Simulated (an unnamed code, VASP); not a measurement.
## Cd in VASP and in the unnamed code

```
Cd
1.0
     2.91806    0.00000    0.00000
    -1.45903    2.52712    0.00000
     0.00000    0.00000    5.50297
Cd
2
Direct
  0.33333 0.66667 0.25000
  0.66667 0.33333 0.75000
```

Change from the starting cell: volume scaled by 0.94, PAW files.

Alike in both runs: task electric field gradients; functional PBEsol; k mesh 14 × 14 × 7; occupations fermi-dirac, width 0.05 eV; no spin polarisation.

|  | VASP | unnamed code |
| --- | --- | --- |
| version | VASP 6.6.1 | unnamed code |
| potentials or method | VASP PAW PBE potentials, release 64 (Cd) | PAW with the unnamed code's default frozen-core files, scalar-relativistic |
| plane-wave cutoff (eV) | 520 | 420 |
| valence electrons in the cell | 24 | 40 |

```csv
,VASP,unnamed code,unnamed code less VASP
pressure (GPa),3.0,2.5,-0.46
"traceless stress, the component that is largest in VASP (GPa)",-1.57,-1.38,+0.198
size of Vzz on the site where it differs most (V/Å²),90.6,82.0,-8.59
```

VASP's potentials were made for PBE, not for PBEsol. VASP's potentials hold 24 valence electrons a cell and the unnamed code's 40, so a difference there can come from the potentials and not from the codes.

Time and hardware:

- unnamed code: 2.9 s of wall time on 1 thread of an Intel Xeon 6975P-C (Granite Rapids), started by `dft run input.yaml --threads 1 --pin off --max-ram 3072MiB --backend cpu --events-out ev --progress --plain --runs-dir out`.

Each run was timed once on a host shared with other jobs, which can slow it. A run may also have computed things that aren't shown. The unnamed code was a development build. These times show the scale of the cost.
